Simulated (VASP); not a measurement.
Wanted: the native input for a VASP 6.6.1 run.

| Quantity | Value |
| --- | --- |
| Task | single point |
| Functional | r2SCAN |
| Potentials or basis | VASP PAW PBE potentials, release 64 (Ti_sv) |
| Cutoff | 550 eV |
| k mesh | 5 × 5 × 6 |
| Occupations | fermi-dirac, width 0.1 eV |
| Spin | no spin polarisation |
| Dipole correction | no |
| Further INCAR settings | ALGO = Normal; EDIFF = 1e-06; NBANDS = 25 |

Crystal: Ti.

```
Ti
1.0
     4.60000    0.00000    0.00000
    -2.30000    3.98372    0.00000
     0.00000    0.00000    2.82000
Ti
3
Direct
  0.00000 0.00000 0.00000
  0.33333 0.66667 0.50000
  0.66667 0.33333 0.50000
```

This isn't the form of Ti at room conditions, which is hcp.

The input as run:

POSCAR

```
Ti
1.0
    4.6000000000      0.0000000000      0.0000000000
   -2.3000000000      3.9837168600      0.0000000000
    0.0000000000      0.0000000000      2.8200000000
Ti
3
Direct
    0.0000000000      0.0000000000      0.0000000000
    0.3333333333      0.6666666667      0.5000000000
    0.6666666667      0.3333333333      0.5000000000
```

INCAR.step1

```
SYSTEM = Ti
PREC     = Accurate       ! precision mode
ENCUT    = 550            ! plane-wave cutoff, eV
ISMEAR   = -1             ! smearing method
SIGMA    = 0.1            ! smearing width, eV
LREAL    = .FALSE.        ! projectors in reciprocal space
LASPH    = .TRUE.         ! aspherical terms in the spheres
NELM     = 120            ! most SCF steps
NBANDS   = 25             ! bands
GGA      = PE             ! functional
ALGO     = Normal         ! electronic algorithm
EDIFF    = 1E-5           ! SCF threshold, eV
LWAVE    = .TRUE.         ! write WAVECAR
LCHARG   = .FALSE.        ! write CHGCAR
GGA_COMPAT= .FALSE.
```

INCAR.step2

```
SYSTEM = Ti
PREC     = Accurate       ! precision mode
ENCUT    = 550            ! plane-wave cutoff, eV
EDIFF    = 1E-6           ! SCF threshold, eV
ISMEAR   = -1             ! smearing method
SIGMA    = 0.1            ! smearing width, eV
LREAL    = .FALSE.        ! projectors in reciprocal space
LASPH    = .TRUE.         ! aspherical terms in the spheres
NELM     = 120            ! most SCF steps
ALGO     = Normal         ! electronic algorithm
ISIF     = 2              ! what is computed and relaxed
LWAVE    = .FALSE.        ! write WAVECAR
LCHARG   = .FALSE.        ! write CHGCAR
METAGGA  = R2SCAN         ! meta-GGA
LMIXTAU  = .TRUE.       
NBANDS   = 25             ! bands
ISTART   = 1            
GGA_COMPAT= .FALSE.
```

KPOINTS

```
Automatic mesh
0
G
  5 5 6
  0 0 0
```

Potentials or basis: VASP PAW PBE potentials, release 64 (Ti_sv).

The run is started by

```bash
$ cat potpaw_PBE.64/Ti_sv/POTCAR > POTCAR
$ cp INCAR.step1 INCAR
$ mpirun -np 1 vasp_std > vasp.out
$ cp INCAR.step2 INCAR
$ mpirun -np 1 vasp_std > vasp.out
```

Results of the run:

```json
{
 "Pressure": "-0.9 GPa",
 "Band gap on the k mesh": "zero (bands 18 and 19 overlap by 0.03 eV)"
}
```

Caveat: the k points lie up to 0.37 Å⁻¹ apart; the PAW data sets were made with another functional, which shifts forces and pressure a little.

It took 2 min on 1 thread of Intel Xeon 8481C, on a shared host, peak memory 0.18 GiB.
